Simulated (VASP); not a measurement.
# Co3O4 (Fd-3m) in VASP: single point with r2SCAN

Aim: the single point of Co3O4 with r2SCAN.

Everything below comes from runs of VASP 6.6.1. Logs are shortened: lines on timing, memory, paths and dates and some standing lists are left out, and cuts for length are marked.

### 1 The cell of the first run

The structure is cubic, space group Fd-3m (No. 227). The conventional cell has a = 8.045 Å, b = 8.045 Å, c = 8.045 Å, α = 90.00°, β = 90.00°, γ = 90.00°. Within 2.5 Å of Co (site symmetry -3m) lie 6 O at 1.91 Å. Co (site symmetry -43m) has 4 O at 1.93 Å within 2.6 Å. Within 2.5 Å of O (site symmetry 3m) lie 4 Co at 1.91 to 1.93 Å.

### 2 Single point, r2SCAN

Contents of POSCAR:

```
Co3O4
1.0
    0.0000000000      4.0223141310      4.0223141310
    4.0223141310      0.0000000000      4.0223141310
    4.0223141310      4.0223141310      0.0000000000
Co O
6 8
Direct
    0.6250000000      0.6250000000      0.6250000000
    0.1250000000      0.6250000000      0.6250000000
    0.6250000000      0.6250000000      0.1250000000
    0.6250000000      0.1250000000      0.6250000000
    0.0000000000      0.0000000000      0.0000000000
    0.2500000000      0.2500000000      0.2500000000
    0.3883187179      0.3883187179      0.3883187179
    0.4149561537      0.8616812821      0.8616812821
    0.3883187179      0.3883187179      0.8350438463
    0.8616812821      0.4149561537      0.8616812821
    0.8350438463      0.3883187179      0.3883187179
    0.8616812821      0.8616812821      0.8616812821
    0.3883187179      0.8350438463      0.3883187179
    0.8616812821      0.8616812821      0.4149561537
```

Contents of INCAR.step1:

```
PREC = Accurate
ENCUT = 520
ISMEAR = 0
SIGMA = 0.05
LREAL = False
LASPH = True
NELM = 60
NBANDS = 64
GGA = PE
ALGO = Normal
EDIFF = 1E-4
LWAVE = True
LCHARG = False
```

Contents of INCAR.step2:

```
PREC = Accurate
ENCUT = 520
EDIFF = 1E-6
ISMEAR = 0
SIGMA = 0.05
LREAL = False
LASPH = True
NELM = 60
ALGO = Normal
ISIF = 2
LWAVE = False
LCHARG = True
METAGGA = R2SCAN
LMIXTAU = True
LELF = True
LVHAR = True
NBANDS = 64
ISTART = 1
```

Contents of KPOINTS:

```
Automatic mesh
0
Gamma
  8 8 8
```

Potentials or basis: VASP PAW PBE potentials, release 64 (Co, O).

Started as:

```sh
> cat potpaw_PBE.64/Co/POTCAR potpaw_PBE.64/O/POTCAR > POTCAR
> cp INCAR.step1 INCAR
> mpirun -np 1 vasp_std > vasp.out
> cp INCAR.step2 INCAR
> mpirun -np 1 vasp_std > vasp.out
```

OUTCAR:

```text
PREC = Accurate
   ENCUT = 520
   EDIFF = 1E-6
   ISMEAR = 0
   LREAL = False
   LASPH = True
   NELM = 60
   ISIF = 2
   METAGGA = R2SCAN
   ISTART = 1

 ion  position               nearest neighbor table
   1  0.625  0.625  0.625-   9 1.91  14 1.91  10 1.91  11 1.91  13 1.91   8 1.91   2 2.84   3 2.84
                             4 2.84   3 2.84   4 2.84   2 2.84
   2  0.125  0.625  0.625-   9 1.91  10 1.91  13 1.91  14 1.91   7 1.91  12 1.91   1 2.84   3 2.84
                             4 2.84   1 2.84   3 2.84   4 2.84
   3  0.625  0.625  0.125-   8 1.91  10 1.91  11 1.91  13 1.91  12 1.91   7 1.91   1 2.84   1 2.84
                             2 2.84   4 2.84   4 2.84   2 2.84
   4  0.625  0.125  0.625-   8 1.91   9 1.91  11 1.91  14 1.91  12 1.91   7 1.91   1 2.84   3 2.84
                             1 2.84   2 2.84   3 2.84   2 2.84
   5  0.000  0.000  0.000-   8 1.93  10 1.93  14 1.93  12 1.93
   6  0.250  0.250  0.250-   9 1.93  11 1.93  13 1.93   7 1.93
   7  0.388  0.388  0.388-   2 1.91   3 1.91   4 1.91   6 1.93
   8  0.415  0.862  0.862-   3 1.91   4 1.91   1 1.91   5 1.93
   9  0.388  0.388  0.835-   2 1.91   4 1.91   1 1.91   6 1.93
  10  0.862  0.415  0.862-   2 1.91   3 1.91   1 1.91   5 1.93
  11  0.835  0.388  0.388-   3 1.91   4 1.91   1 1.91   6 1.93
  12  0.862  0.862  0.862-   2 1.91   3 1.91   4 1.91   5 1.93
  13  0.388  0.835  0.388-   2 1.91   3 1.91   1 1.91   6 1.93
  14  0.862  0.862  0.415-   2 1.91   4 1.91   1 1.91   5 1.93

  LATTYP: Found a face centered cubic cell.
 ALAT       =     8.0446282620

  Lattice vectors:

 A1 = (   0.0000000000,   4.0223141310,   4.0223141310)
 A2 = (   4.0223141310,   0.0000000000,   4.0223141310)
 A3 = (   4.0223141310,   4.0223141310,   0.0000000000)

Analysis of symmetry for initial positions (statically):
=====================================================================
 Subroutine PRICEL returns:
 Original cell was already a primitive cell.

 Routine SETGRP: Setting up the symmetry group for a
 face centered cubic supercell.

 Subroutine GETGRP returns: Found 48 space group operations
 (whereof 24 operations were pure point group operations)
 out of a pool of 48 trial point group operations.

The static configuration has the point symmetry T_d .
 The point group associated with its full space group is O_h .

Analysis of symmetry for dynamics (positions and initial velocities):
=====================================================================
 Subroutine PRICEL returns:
 Original cell was already a primitive cell.

 Routine SETGRP: Setting up the symmetry group for a
 face centered cubic supercell.

 Subroutine GETGRP returns: Found 48 space group operations
 (whereof 24 operations were pure point group operations)
 out of a pool of 48 trial point group operations.

The dynamic configuration has the point symmetry T_d .
 The point group associated with its full space group is O_h .

 Subroutine INISYM returns: Found 48 space group operations
 (whereof 24 operations are pure point group operations),
 and found     1 'primitive' translations

----------------------------------------------------------------------------------------

                                     Primitive cell

  volume of cell :     130.1541

  direct lattice vectors                    reciprocal lattice vectors
     0.000000000  4.022314131  4.022314131    -0.124306552  0.124306552  0.124306552
     4.022314131  0.000000000  4.022314131     0.124306552 -0.124306552  0.124306552
     4.022314131  4.022314131  0.000000000     0.124306552  0.124306552 -0.124306552

  length of vectors
     5.688411196  5.688411196  5.688411196     0.215305263  0.215305263  0.215305263

  position of ions in fractional coordinates (direct lattice)
     0.625000000  0.625000000  0.625000000
     0.125000000  0.625000000  0.625000000
     0.625000000  0.625000000  0.125000000
     0.625000000  0.125000000  0.625000000
     0.000000000  0.000000000  0.000000000
     0.250000000  0.250000000  0.250000000
     0.388318718  0.388318718  0.388318718
     0.414956154  0.861681282  0.861681282
     0.388318718  0.388318718  0.835043846
     0.861681282  0.414956154  0.861681282
     0.835043846  0.388318718  0.388318718
     0.861681282  0.861681282  0.861681282
     0.388318718  0.835043846  0.388318718
     0.861681282  0.861681282  0.414956154

  ion indices of the primitive-cell ions
   primitive index   ion index
                 1           1
                 2           2
                 3           3
                 4           4
                 5           5
                 6           6
                 7           7
                 8           8
                 9           9
                10          10
                11          11
                12          12
                13          13
                14          14

----------------------------------------------------------------------------------------

 KPOINTS: Automatic mesh

Automatic generation of k-mesh.
 Grid dimensions read from file:
 generate k-points for:    8    8    8

 Generating k-lattice:

  Cartesian coordinates                     Fractional coordinates (reciprocal lattice)
    -0.015538319  0.015538319  0.015538319     0.125000000  0.000000000  0.000000000
     0.015538319 -0.015538319  0.015538319     0.000000000  0.125000000  0.000000000
     0.015538319  0.015538319 -0.015538319     0.000000000  0.000000000  0.125000000

  Length of vectors
     0.026913158  0.026913158  0.026913158

  Shift w.r.t. Gamma in fractional coordinates (k-lattice)
     0.000000000  0.000000000  0.000000000

 Subroutine IBZKPT returns following result:
 ===========================================

 Found     29 irreducible k-points:

 Following reciprocal coordinates:
            Coordinates               Weight
  0.000000  0.000000  0.000000      1.000000
  0.125000  0.000000  0.000000      8.000000
  0.250000  0.000000  0.000000      8.000000
  0.375000  0.000000  0.000000      8.000000
  0.500000  0.000000  0.000000      4.000000
  0.125000  0.125000  0.000000      6.000000
[... 16 lines left out ...]
  0.500000  0.250000  0.125000     48.000000
 -0.375000  0.250000  0.125000     24.000000
 [... further k-points ...]
   k-points           NKPTS =     29   k-points in BZ     NKDIM =     29   number of bands    NBANDS=     64
   number of dos      NEDOS =    301   number of ions     NIONS =     14
   total plane-waves  NPLWV =  74088
   dimension x,y,z NGX =    42 NGY =   42 NGZ =   42
   dimension x,y,z NGXF=    84 NGYF=   84 NGZF=   84
   ions per type =               6   8
   NGX,Y,Z   is equivalent  to a cutoff of  12.27, 12.27, 12.27 a.u.
   NGXF,Y,Z  is equivalent  to a cutoff of  24.55, 24.55, 24.55 a.u.
 SYSTEM =  unknown system
   PREC   = accura    normal or accurate (medium, high low for compatibility)
   ISTART =      1    job   : 0-new  1-cont  2-samecut
   ICHARG =      0    charge: 1-file 2-atom 10-const
   ISPIN  =      1    spin polarized calculation?
   LNONCOLLINEAR =      F non collinear calculations
   LSORBIT =      F    spin-orbit coupling
   LASPH  =      T    aspherical Exc in radial PAW
   ENCUT  =  520.0 eV  38.22 Ry    6.18 a.u.  10.58 10.58 10.58*2*pi/ulx,y,z
   NELM   =     60;   NELMIN=  2; NELMDL=  0     # of ELM steps
   EDIFF  = 0.1E-05   stopping-criterion for ELM
   LREAL  =      F    real-space projection
   EDIFFG = 0.1E-04   stopping-criterion for IOM
   NSW    =      0    number of steps for IOM
   IBRION =     -1    ionic relax: 0-MD 1-quasi-New 2-CG
   NFREE  =      0    steps in history (QN), initial steepest desc. (CG)
   ISIF   =      2    stress and relaxation
   ISYM   =      2    0-nonsym 1-usesym 2-fastsym
   POTIM  = 0.5000    time-step for ionic-motion
   TEBEG  =    0.0;   TEEND  =   0.0 temperature during run
   PSTRESS=    0.0 pullay stress
   NELECT =     102.0000    total number of electrons
   NUPDOWN=      -1.0000    fix difference up-down
   EMIN   =  10.00;   EMAX   =-10.00  energy-range for DOS
   EFERMI =   0.00;   METHOD = LEGACY
   ISMEAR =     0;   SIGMA  =   0.05  broadening in eV -4-tet -1-fermi 0-gaus
   EFERMI_NEDOS =   21; number of points for ismear=-14 and -15
   IALGO  =     38    algorithm
   IMIX   =      4    mixing-type and parameters
     AMIX     =   0.40;   BMIX     =  1.00
     AMIX_MAG =   1.60;   BMIX_MAG =  1.00
  volume/ion in A,a.u.               =       9.30        62.74
  Fermi-wavevector in a.u.,A,eV,Ry     =   1.509346  2.852251 30.995791  2.278126
  Thomas-Fermi vector in A             =   2.619681
   LORBIT       =      0    0 simple, 1 ext, 2 COOP (PROOUT), +10 PAW based schemes
   METAGGA = R2SCAN    functional components
   LHFCALC =     F    Hartree Fock is set to
   AEXX    =    0.0000 exact exchange contribution
   IVDW    =     0    specifies the selected vdW correction
   LEPSILON=     F    determine dielectric tensor
   LRPA    =     F    only Hartree local field effects (RPA)
 non-spin polarized calculation
 Gauss-broadening in eV      SIGMA  =   0.05
  energy-cutoff  :      520.00
  volume of cell :      130.15
 maximum number of plane-waves:      3531
   NGX = 21   NGY = 21   NGZ = 21

 number of electron     101.9999998 magnetization

 Free energy of the ion-electron system (eV)
  ---------------------------------------------------
  ext. energy  EPLUGINS =         0.00000000
  ---------------------------------------------------
  free energy    TOTEN  =      -142.29437882 eV

  energy without entropy =     -142.27950490  energy(sigma->0) =     -142.28694186

 E-fermi :   7.0054     XC(G=0): -12.9439

 val. band max:        6.9907223210   @ k =  -0.3750   0.3750   0.0000
 cond. band min:       7.0143797654   @ k =  -0.2500   0.5000   0.2500
 fundamental gap:      0.0236574444
 Fermi energy:         7.0053878052

 k-point     1 :       0.0000    0.0000    0.0000
  band No.  band energies     occupation
      1     -15.1711      2.00000
      2     -13.7582      2.00000
      3     -13.4539      2.00000
      4     -13.4539      2.00000
      5     -13.4539      2.00000
      6     -13.3962      2.00000
[... 55 lines left out ...]
     62       9.1843      0.00000
     63      10.9839      0.00000

 k-point     2 :       0.1250    0.0000    0.0000
  band No.  band energies     occupation
      1     -15.1284      2.00000
      2     -13.7932      2.00000
      3     -13.4849      2.00000
      4     -13.4646      2.00000
      5     -13.4646      2.00000
      6     -13.3921      2.00000
[... 55 lines left out ...]
     62       9.1479      0.00000
     63      11.2006      0.00000

 k-point     3 :       0.2500    0.0000    0.0000
  band No.  band energies     occupation
      1     -15.0082      2.00000
      2     -13.9147      2.00000
      3     -13.5186      2.00000
      4     -13.4831      2.00000
      5     -13.4831      2.00000
      6     -13.4024      2.00000
[... 1375 lines left out ...]
     62       9.0233      0.00000
     63      12.9515      0.00000

 k-point    24 :      -0.3750    0.2500    0.1250
  band No.  band energies     occupation
      1     -14.6463      2.00000
      2     -14.2321      2.00000
      3     -13.6889      2.00000
      4     -13.5596      2.00000
      5     -13.4305      2.00000
      6     -13.4009      2.00000
[... 55 lines left out ...]
     62       9.0145      0.00000
     63      13.4233      0.00000

 [... further k-points ...]

 [bands above 63 left out]

------------------------ aborting loop because EDIFF is reached ----------------------------------------

  FORCE on cell =-STRESS in cart. coord.  units (eV):
  Direction    XX          YY          ZZ          XY          YZ          ZX
  --------------------------------------------------------------------------------------
  -------------------------------------------------------------------------------------
  Total       -4.1753739     -4.1753739     -4.1753739      0.0000000     -0.0000000     -0.0000000
  in kB      -51.3982111    -51.3982111    -51.3982111      0.0000000     -0.0000000     -0.0000000
  external PRESSURE =     -51.3982111 kB  Pullay stress =       0.0000000 kB

 VOLUME and BASIS-vectors are now :
 -----------------------------------------------------------------------------
  energy-cutoff  :      520.00
  volume of cell :      130.15
      direct lattice vectors                 reciprocal lattice vectors
     0.000000000  4.022314131  4.022314131    -0.124306552  0.124306552  0.124306552
     4.022314131  0.000000000  4.022314131     0.124306552 -0.124306552  0.124306552
     4.022314131  4.022314131  0.000000000     0.124306552  0.124306552 -0.124306552

 POSITION                                       TOTAL-FORCE (eV/Angst)
 -----------------------------------------------------------------------------------
      5.02789      5.02789      5.02789         0.000000      0.000000      0.000000
      5.02789      3.01674      3.01674         0.000000      0.000000      0.000000
      3.01674      3.01674      5.02789         0.000000      0.000000      0.000000
      3.01674      5.02789      3.01674         0.000000      0.000000      0.000000
      0.00000      0.00000      0.00000         0.000000      0.000000      0.000000
      2.01116      2.01116      2.01116         0.000000      0.000000      0.000000
      3.12388      3.12388      3.12388        -0.435712     -0.435712     -0.435712
      6.93191      5.13504      5.13504         0.435712     -0.435712     -0.435712
      4.92075      4.92075      3.12388         0.435712      0.435712     -0.435712
      5.13504      6.93191      5.13504        -0.435712      0.435712     -0.435712
      3.12388      4.92075      4.92075        -0.435712      0.435712      0.435712
      6.93191      6.93191      6.93191         0.435712      0.435712      0.435712
      4.92075      3.12388      4.92075         0.435712     -0.435712      0.435712
      5.13504      5.13504      6.93191        -0.435712     -0.435712      0.435712
 -----------------------------------------------------------------------------------
    total drift:                               -0.000000     -0.000000      0.000000

  FREE ENERGIE OF THE ION-ELECTRON SYSTEM (eV)
  ---------------------------------------------------
  free  energy   TOTEN  =      -142.2943788250 eV

  energy  without entropy=     -142.2795049010  energy(sigma->0) =     -142.28694186
```

It took 13 min on 1 thread of Intel Xeon Platinum 8559C (Emerald Rapids), shared host; peak memory 0.38 GiB.

Results:

```
Free energy            : -142.2944 eV
Pressure               : -5.1 GPa
Largest force          : 0.755 eV/Å
Band gap on the k mesh : zero (band 51 reaches 7.01 eV, above the bottom of band 52 at 6.92 eV)
```

Forces on the atoms (eV/Å):
```
Co   0.000  0.000  0.000
Co   0.000  0.000  0.000
Co   0.000  0.000  0.000
Co   0.000  0.000  0.000
Co   0.000  0.000  0.000
Co   0.000  0.000  0.000
O   -0.436 -0.436 -0.436
O    0.436 -0.436 -0.436
O    0.436  0.436 -0.436
O   -0.436  0.436 -0.436
O   -0.436  0.436  0.436
O    0.436  0.436  0.436
O    0.436 -0.436  0.436
O   -0.436 -0.436  0.436
```

Caveat: the PAW data sets were made with another functional, which shifts forces and pressure a little; the run has no spin polarisation; semilocal functionals often make such compounds metallic where correlation or magnetic order opens a gap, which also shifts bond lengths.
